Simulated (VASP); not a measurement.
Y, 2 atoms in the cell. It takes space group Fd-3m (No. 227, cubic). The conventional cell has a = 7.176 Å, b = 7.176 Å, c = 7.176 Å, α = 90.00°, β = 90.00°, γ = 90.00°. Y (site symmetry -43m) has 4 Y at 3.11 Å within 4.1 Å.  This cell differs from its parent crystal: volume scaled by 1.06.

```yaml
Program: VASP 6.6.1
Task: electric field gradients
Functional: PBE
Potentials_or_basis: VASP PAW PBE potentials, release 64 (Y_sv)
Cutoff: 520 eV
k_mesh: 9 × 9 × 9
Occupations: fermi-dirac, width 0.05 eV
Spin: no spin polarisation
Dipole_correction: no
Further_INCAR_settings: ALGO = Normal; EDIFF = 1e-08; NBANDS = 18
```

Potentials or basis: VASP PAW PBE potentials, release 64 (Y_sv).

Launch:

```sh
$ cat potpaw_PBE.64/Y_sv/POTCAR > POTCAR
$ mpirun -np 1 vasp_std > vasp.out
```

Hardware: 1 thread of Intel(R) Xeon(R) Platinum 8375C CPU @ 2.90GHz (Ice Lake), with other jobs on the host.

Question: Estimate the wall time of this run.

Answer: Run time: 54 s on 1 thread of Intel(R) Xeon(R) Platinum 8375C CPU @ 2.90GHz (Ice Lake) (shared host), peak memory 0.27 GiB. Counts: scf iterations 15, k points 35.
